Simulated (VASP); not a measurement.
Input of a VASP 6.6.1 run:

Contents of INCAR:

```
  PREC = Accurate
  ENCUT = 520
  EDIFF = 1E-7
  ISMEAR = -1
  SIGMA = 0.1
  LREAL = False
  LASPH = True
  NELM = 80
  ALGO = Normal
  ISIF = 2
  LWAVE = False
  LCHARG = False
  GGA = PE
  NBANDS = 20
```

Contents of KPOINTS:

```
Automatic mesh
0
Gamma
  18 18 18
```

POSCAR

```
Mn
1.0
    0.0000000000      2.4426911866      2.4426911866
    2.4426911866      0.0000000000      2.4426911866
    2.4426911866      2.4426911866      0.0000000000
Mn
2
Direct
    0.1250000000      0.1250000000      0.1250000000
    0.8750000000      0.8750000000      0.8750000000
```

Potentials or basis: VASP PAW PBE potentials, release 64 (Mn_pv).

Run with:

```sh
$ cat potpaw_PBE.64/Mn_pv/POTCAR > POTCAR
$ mpirun -np 1 vasp_std > vasp.out
```

Estimate the pressure.

7.1 GPa.

Estimate the band gap on the k mesh.

zero (bands 13 and 14 overlap by 0.71 eV).

Caveat: the cell stands under pressure; the run has no spin polarisation. Spin polarisation is off, so any magnetic state and its effect on volume and gap are missing.

Timing: the PBE single point behind this (2 atoms in its input) needed 72 s of wall time on one MPI rank of Intel Xeon Platinum 8488C (Sapphire Rapids). The host was shared with other jobs, which can slow a run.
